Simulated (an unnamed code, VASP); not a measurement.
## One calculation of Rb3Zn, two programs

INCAR

```
SYSTEM = Rb3Zn
PREC = Accurate
ENCUT = 520
EDIFF = 1E-6
ISMEAR = -1
SIGMA = 0.05
LREAL = .False.
LASPH = .True.
NELM = 80
ALGO = Fast
ISIF = 2
LWAVE = .False.
LCHARG = .True.
GGA = PE
LELF = .True.
LVHAR = .True.
NBANDS = 28
```

File KPOINTS:

```
Automatic mesh
0
Gamma
  6 6 6
  0 0 0
```

File POSCAR:

```
Rb3Zn
1.0
   -3.1396880000      3.1396880000      6.3175350000
    3.1396880000     -3.1396880000      6.3175350000
    3.1396880000      3.1396880000     -6.3175350000
Rb Zn
3 1
Direct
    0.4964240000      0.5027780000     -0.0029750000
    0.2490740000      0.7506530000      0.4988620000
    0.7498340000      0.2481850000      0.4916970000
   -0.0016080000     -0.0052400000     -0.0014260000
```

File input.yaml:

```yaml
crystal:
  lattice:
    - [-3.139688, 3.139688, 6.317535]
    - [3.139688, -3.139688, 6.317535]
    - [3.139688, 3.139688, -6.317535]
  atoms:
    - { symbol: Rb, position: [0.496424, 0.502778, -0.002975] }
    - { symbol: Rb, position: [0.249074, 0.750653, 0.498862] }
    - { symbol: Rb, position: [0.749834, 0.248185, 0.491697] }
    - { symbol: Zn, position: [-0.001608, -0.00524, -0.001426] }
hamiltonian:
  xc: pbe
  pseudopotentials: { kind: paw }
kpoints:
  mp_grid: { grid: [6, 6, 6] }
scf:
  occupations: { method: fermi_dirac, width: 0.05 }
output:
  forces: true
  stress: true
  eigenvalues: true
  write_density: true
  write_potential: true
  elf: true
  volumetric_format: npy
```

Change from the starting cell: atoms moved at random, drawn with an rms of 0.05 Å.

Alike in both runs: task single point; functional PBE; k mesh 6 × 6 × 6; occupations fermi-dirac, width 0.05 eV; no spin polarisation.

|  | VASP | unnamed code |
| --- | --- | --- |
| version | VASP 6.6.1 | unnamed code |
| potentials or method | VASP PAW PBE potentials, release 64 (Rb_sv, Zn) | unnamed-code PAW |
| plane-wave cutoff (eV) | 520 | 420 |
| valence electrons in the cell | 39 | 39 |

```tsv
	VASP	unnamed code	unnamed code less VASP
gap on the k mesh at the Fermi level (eV)	none	none	-
pressure (GPa)	0.1	0.1	0.00
traceless stress, the component that is largest in VASP (GPa)	-0.07	-0.07	0.000
rms of the force components (eV/Å)	0.009	0.009	0.0000
```

Atom by atom the forces differ by 0.000 eV/Å (rms over components). A gap of «none» marks a metal or a gap that the smearing closes. With one functional, cell and mesh, what is left measures potentials, basis and numerics.

Cost of the runs:

- unnamed code: 77 s of wall time on 2 threads of an Intel Xeon at 2.5 GHz (Skylake/Cascade Lake), started by `dft run input.yaml --threads 2 --pin off --max-ram 5120MiB --backend cpu --events-out ev --progress --plain --runs-dir out`.

Each time is that of a single run on a host shared with other jobs, which can slow it. A time includes anything else that the run computed. The unnamed code was a development build. These times show the scale of the cost.
